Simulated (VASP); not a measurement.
# WS2 (R3m) in VASP: further runs

WS2 is run at these levels: PBEsol; tasks: single point.

Everything below comes from runs of VASP 6.6.1. Logs are shortened: lines on timing, memory, paths and dates and some standing lists are left out, and cuts for length are marked.

## (1) The cell of the first run

The structure is trigonal, space group R3m (No. 160). The conventional cell has a = 3.032 Å, b = 3.032 Å, c = 17.011 Å, α = 90.00°, β = 90.00°, γ = 120.00°. Within 3.1 Å of W (site symmetry 3m) lie 6 S at 2.26 to 2.28 Å and 6 W at 3.03 Å. S (site symmetry 3m) has 3 W at 2.26 Å and 7 S at 2.88 to 3.03 Å within 3.1 Å. S (site symmetry 3m) has 3 W at 2.28 Å and 7 S at 2.88 to 3.03 Å within 3.1 Å.

## (2) Single point, PBEsol (strain -0.040 along x and y, -0.080 along z)

INCAR reads:

```
SYSTEM = WS2
PREC = Accurate
ENCUT = 520
EDIFF = 1E-6
ISMEAR = 0
SIGMA = 0.05
LREAL = .FALSE.
LASPH = .TRUE.
NELM = 100
ALGO = Normal
ISIF = 2
LWAVE = .FALSE.
LCHARG = .FALSE.
GGA = PS
NBANDS = 20
```

KPOINTS reads:

```
Automatic mesh
0
G
  12 12 12
  0 0 0
```

POSCAR reads:

```
WS2
1.0
    1.5158403689      0.8751708450      5.6702636000
   -1.5158403689      0.8751708450      5.6702636000
    0.0000000000     -1.7503416901      5.6702636000
W S
1 2
Direct
    0.0000000000      0.0000000000      0.0000000000
    0.7503000000      0.7503000000      0.7503000000
    0.5810000000      0.5810000000      0.5810000000
```

Potentials or basis: VASP PAW PBE potentials, release 64 (W_sv, S).

Run with:

```sh
$ cat potpaw_PBE.64/W_sv/POTCAR potpaw_PBE.64/S/POTCAR > POTCAR
$ mpirun -np 1 vasp_std > vasp.out
```

OUTCAR:

```text
SYSTEM = WS2
   PREC = Accurate
   ENCUT = 520
   EDIFF = 1E-6
   ISMEAR = 0
   LREAL = .FALSE.
   LASPH = .TRUE.
   NELM = 100
   ISIF = 2
   GGA = PS

 ion  position               nearest neighbor table
   1  0.000  0.000  0.000-   2 2.26   2 2.26   2 2.26   3 2.28   3 2.28   3 2.28
   2  0.750  0.750  0.750-   1 2.26   1 2.26   1 2.26
   3  0.581  0.581  0.581-   1 2.28   1 2.28   1 2.28

  LATTYP: Found a trigonal (rhomboedric) cell.
 ALAT       =     5.9342720974
 COS(alpha) =     0.8695025511

  Lattice vectors:

 A1 = (   1.5158403689,   0.8751708450,   5.6702636000)
 A2 = (  -1.5158403689,   0.8751708450,   5.6702636000)
 A3 = (   0.0000000000,  -1.7503416901,   5.6702636000)

Analysis of symmetry for initial positions (statically):
=====================================================================
 Subroutine PRICEL returns:
 Original cell was already a primitive cell.

 Routine SETGRP: Setting up the symmetry group for a
 trigonal (rhombohedral) supercell.

 Subroutine GETGRP returns: Found  6 space group operations
 (whereof  6 operations were pure point group operations)
 out of a pool of 12 trial point group operations.

The static configuration has the point symmetry C_3v.

Analysis of symmetry for dynamics (positions and initial velocities):
=====================================================================
 Subroutine PRICEL returns:
 Original cell was already a primitive cell.

 Routine SETGRP: Setting up the symmetry group for a
 trigonal (rhombohedral) supercell.

 Subroutine GETGRP returns: Found  6 space group operations
 (whereof  6 operations were pure point group operations)
 out of a pool of 12 trial point group operations.

The dynamic configuration has the point symmetry C_3v.

 Subroutine INISYM returns: Found  6 space group operations
 (whereof  6 operations are pure point group operations),
 and found     1 'primitive' translations

----------------------------------------------------------------------------------------

                                     Primitive cell

  volume of cell :      45.1337

  direct lattice vectors                    reciprocal lattice vectors
     1.515840369  0.875170845  5.670263600     0.329850036  0.190439007  0.058786215
    -1.515840369  0.875170845  5.670263600    -0.329850036  0.190439007  0.058786215
     0.000000000 -1.750341690  5.670263600     0.000000000 -0.380878014  0.058786215

  length of vectors
     5.934272097  5.934272097  5.934272097     0.385387961  0.385387961  0.385387961

  position of ions in fractional coordinates (direct lattice)
     0.000000000  0.000000000  0.000000000
     0.750300000  0.750300000  0.750300000
     0.581000000  0.581000000  0.581000000

  ion indices of the primitive-cell ions
   primitive index   ion index
                 1           1
                 2           2
                 3           3

----------------------------------------------------------------------------------------

 KPOINTS: Automatic mesh

Automatic generation of k-mesh.
 Grid dimensions read from file:
 generate k-points for:   12   12   12

 Generating k-lattice:

  Cartesian coordinates                     Fractional coordinates (reciprocal lattice)
     0.027487503  0.015869917  0.004898851     0.083333333  0.000000000  0.000000000
    -0.027487503  0.015869917  0.004898851     0.000000000  0.083333333  0.000000000
     0.000000000 -0.031739834  0.004898851     0.000000000  0.000000000  0.083333333

  Length of vectors
     0.032115663  0.032115663  0.032115663

  Shift w.r.t. Gamma in fractional coordinates (k-lattice)
     0.000000000  0.000000000  0.000000000

 Subroutine IBZKPT returns following result:
 ===========================================

 Found    189 irreducible k-points:

 Following reciprocal coordinates:
            Coordinates               Weight
  0.000000  0.000000  0.000000      1.000000
  0.083333  0.000000  0.000000      6.000000
  0.166667  0.000000  0.000000      6.000000
  0.250000  0.000000  0.000000      6.000000
  0.333333  0.000000  0.000000      6.000000
  0.416667  0.000000  0.000000      6.000000
[... 16 lines left out ...]
  0.500000  0.166667  0.000000     12.000000
 -0.416667  0.166667 -0.000000     12.000000
 [... further k-points ...]
   k-points           NKPTS =    189   k-points in BZ     NKDIM =    189   number of bands    NBANDS=     20
   number of dos      NEDOS =    301   number of ions     NIONS =      3
   total plane-waves  NPLWV = 110592
   dimension x,y,z NGX =    48 NGY =   48 NGZ =   48
   dimension x,y,z NGXF=    96 NGYF=   96 NGZF=   96
   ions per type =               1   2
   NGX,Y,Z   is equivalent  to a cutoff of  13.45, 13.45, 13.45 a.u.
   NGXF,Y,Z  is equivalent  to a cutoff of  26.89, 26.89, 26.89 a.u.
 SYSTEM =  WS2
   PREC   = accura    normal or accurate (medium, high low for compatibility)
   ISTART =      0    job   : 0-new  1-cont  2-samecut
   ICHARG =      2    charge: 1-file 2-atom 10-const
   ISPIN  =      1    spin polarized calculation?
   LNONCOLLINEAR =      F non collinear calculations
   LSORBIT =      F    spin-orbit coupling
   LASPH  =      T    aspherical Exc in radial PAW
   ENCUT  =  520.0 eV  38.22 Ry    6.18 a.u.  11.03 11.03 11.03*2*pi/ulx,y,z
   NELM   =    100;   NELMIN=  2; NELMDL= -5     # of ELM steps
   EDIFF  = 0.1E-05   stopping-criterion for ELM
   LREAL  =      F    real-space projection
   EDIFFG = 0.1E-04   stopping-criterion for IOM
   NSW    =      0    number of steps for IOM
   IBRION =     -1    ionic relax: 0-MD 1-quasi-New 2-CG
   NFREE  =      0    steps in history (QN), initial steepest desc. (CG)
   ISIF   =      2    stress and relaxation
   ISYM   =      2    0-nonsym 1-usesym 2-fastsym
   POTIM  = 0.5000    time-step for ionic-motion
   TEBEG  =    0.0;   TEEND  =   0.0 temperature during run
   PSTRESS=    0.0 pullay stress
   NELECT =      26.0000    total number of electrons
   NUPDOWN=      -1.0000    fix difference up-down
   EMIN   =  10.00;   EMAX   =-10.00  energy-range for DOS
   EFERMI =   0.00;   METHOD = LEGACY
   ISMEAR =     0;   SIGMA  =   0.05  broadening in eV -4-tet -1-fermi 0-gaus
   EFERMI_NEDOS =   21; number of points for ismear=-14 and -15
   IALGO  =     38    algorithm
   IMIX   =      4    mixing-type and parameters
     AMIX     =   0.40;   BMIX     =  1.00
     AMIX_MAG =   1.60;   BMIX_MAG =  1.00
  volume/ion in A,a.u.               =      15.04       101.53
  Fermi-wavevector in a.u.,A,eV,Ry     =   1.362173  2.574134 25.245827  1.855516
  Thomas-Fermi vector in A             =   2.488686
   LORBIT       =      0    0 simple, 1 ext, 2 COOP (PROOUT), +10 PAW based schemes
   GGA     = PS    functional components
   LHFCALC =     F    Hartree Fock is set to
   AEXX    =    0.0000 exact exchange contribution
   IVDW    =     0    specifies the selected vdW correction
   LEPSILON=     F    determine dielectric tensor
   LRPA    =     F    only Hartree local field effects (RPA)
 non-spin polarized calculation
 Gauss-broadening in eV      SIGMA  =   0.05
  energy-cutoff  :      520.00
  volume of cell :       45.13
 maximum number of plane-waves:      1232
 NGX is ok and might be reduce to    48

 number of electron      26.0000000 magnetization

 Free energy of the ion-electron system (eV)
  ---------------------------------------------------
  ext. energy  EPLUGINS =         0.00000000
  ---------------------------------------------------
  free energy    TOTEN  =       -24.34920736 eV

  energy without entropy =      -24.34920736  energy(sigma->0) =      -24.34920736

 E-fermi :  10.4300     XC(G=0): -11.9545

 val. band max:       10.2317874202   @ k =   0.5000   0.5000   0.5000
 cond. band min:      10.6411613811   @ k =  -0.1667   0.5000   0.1667
 fundamental gap:      0.4093739610
 Fermi energy:        10.4299985079

 k-point     1 :       0.0000    0.0000    0.0000
  band No.  band energies     occupation
      1     -64.7331      2.00000
      2     -29.2373      2.00000
      3     -28.9167      2.00000
      4     -28.9167      2.00000
      5      -7.3435      2.00000
      6      -4.3571      2.00000
[... 12 lines left out ...]
     19      17.8131      0.00000
     20      19.2724      0.00000

 k-point     2 :       0.0833    0.0000    0.0000
  band No.  band energies     occupation
      1     -64.7306      2.00000
      2     -29.2290      2.00000
      3     -28.9600      2.00000
      4     -28.9263      2.00000
      5      -7.1920      2.00000
      6      -4.3413      2.00000
[... 12 lines left out ...]
     19      18.2738      0.00000
     20      19.0441      0.00000

 k-point     3 :       0.1667    0.0000    0.0000
  band No.  band energies     occupation
      1     -64.7239      2.00000
      2     -29.2063      2.00000
      3     -29.0769      2.00000
      4     -28.9526      2.00000
      5      -6.7614      2.00000
      6      -4.2952      2.00000
[... 12 lines left out ...]
     19      18.2019      0.00000
     20      19.1214      0.00000

 k-point     4 :       0.2500    0.0000    0.0000
  band No.  band energies     occupation
      1     -64.7147      2.00000
      2     -29.2330      2.00000
      3     -29.1749      2.00000
      4     -28.9881      2.00000
      5      -6.1217      2.00000
      6      -4.2247      2.00000
[... 12 lines left out ...]
     19      18.1952      0.00000
     20      19.1902      0.00000

 k-point     5 :       0.3333    0.0000    0.0000
  band No.  band energies     occupation
      1     -64.7056      2.00000
      2     -29.3852      2.00000
      3     -29.1435      2.00000
      4     -29.0235      2.00000
      5      -5.3930      2.00000
      6      -4.1451      2.00000
[... 12 lines left out ...]
     19      17.4251      0.00000
     20      18.3052      0.00000
[... 353 lines left out ...]
      6      -4.2470      2.00000
[... 12 lines left out ...]
     19      18.2193      0.00000
     20      19.1132      0.00000

 k-point    22 :       0.4167    0.1667    0.0000
  band No.  band energies     occupation
      1     -64.7022      2.00000
      2     -29.3849      2.00000
      3     -29.1321      2.00000
      4     -29.0947      2.00000
      5      -5.0544      2.00000
      6      -4.1388      2.00000
[... 12 lines left out ...]
     19      17.7615      0.00000
     20      18.6472      0.00000

 k-point    23 :       0.5000    0.1667    0.0000
  band No.  band energies     occupation
      1     -64.6965      2.00000
      2     -29.4582      2.00000
      3     -29.1393      2.00000
      4     -29.1120      2.00000
      5      -4.4946      2.00000
      6      -4.0325      2.00000
[... 12 lines left out ...]
     19      17.9171      0.00000
     20      18.7105      0.00000

 k-point    24 :      -0.4167    0.1667   -0.0000
  band No.  band energies     occupation
      1     -64.6943      2.00000
      2     -29.4846      2.00000
      3     -29.1559      2.00000
      4     -29.1047      2.00000
      5      -4.2779      2.00000
      6      -3.9791      2.00000
[... 12 lines left out ...]
     19      18.3923      0.00000
     20      18.7695      0.00000

 [... further k-points ...]

------------------------ aborting loop because EDIFF is reached ----------------------------------------

  FORCE on cell =-STRESS in cart. coord.  units (eV):
  Direction    XX          YY          ZZ          XY          YZ          ZX
  --------------------------------------------------------------------------------------
  -------------------------------------------------------------------------------------
  Total        9.8910543      9.8910543     13.7013484      0.0000000     -0.0000000      0.0000000
  in kB      351.1174053    351.1174053    486.3770585      0.0000000     -0.0000000      0.0000000
  external PRESSURE =     396.2039564 kB  Pullay stress =       0.0000000 kB

 VOLUME and BASIS-vectors are now :
 -----------------------------------------------------------------------------
  energy-cutoff  :      520.00
  volume of cell :       45.13
      direct lattice vectors                 reciprocal lattice vectors
     1.515840369  0.875170845  5.670263600     0.329850036  0.190439007  0.058786215
    -1.515840369  0.875170845  5.670263600    -0.329850036  0.190439007  0.058786215
     0.000000000 -1.750341690  5.670263600     0.000000000 -0.380878014  0.058786215

 POSITION                                       TOTAL-FORCE (eV/Angst)
 -----------------------------------------------------------------------------------
      0.00000      0.00000      0.00000         0.000000      0.000000     -0.850902
      0.00000     -0.00000     12.76320         0.000000     -0.000000      4.730255
      0.00000     -0.00000      9.88327         0.000000      0.000000     -3.879352
 -----------------------------------------------------------------------------------
    total drift:                                0.000000     -0.000000     -0.000088

  FREE ENERGIE OF THE ION-ELECTRON SYSTEM (eV)
  ---------------------------------------------------
  free  energy   TOTEN  =       -24.3492073633 eV

  energy  without entropy=      -24.3492073633  energy(sigma->0) =      -24.34920736
```

Run time: 3 min. Hardware: 1 thread of Intel Xeon 6975P-C (Granite Rapids), shared host; peak memory 0.43 GiB.

What came out:

```
Free energy            : -24.3492 eV
Pressure               : 39.6 GPa
Largest force          : 4.730 eV/Å
Band gap on the k mesh : 0.41 eV (least direct gap 1.95 eV)
```

Forces on the atoms (eV/Å):
```
W    0.000  0.000 -0.851
S    0.000  0.000  4.730
S    0.000  0.000 -3.879
```

Stress tensor (GPa, compression positive):
```
35.11  0.00  0.00
 0.00 35.11  0.00
 0.00  0.00 48.64
```

Caveat: the cell differs from its parent crystal (strain -0.040 along x and y, -0.080 along z); the stress differs along the axes, from 35 to 49 GPa; the PAW data sets were made with another functional, which shifts forces and pressure a little; spin-orbit coupling is left out, which moves the levels of the heavy elements. A k mesh can miss the band edges.

(Continued in part 2 of 2.)
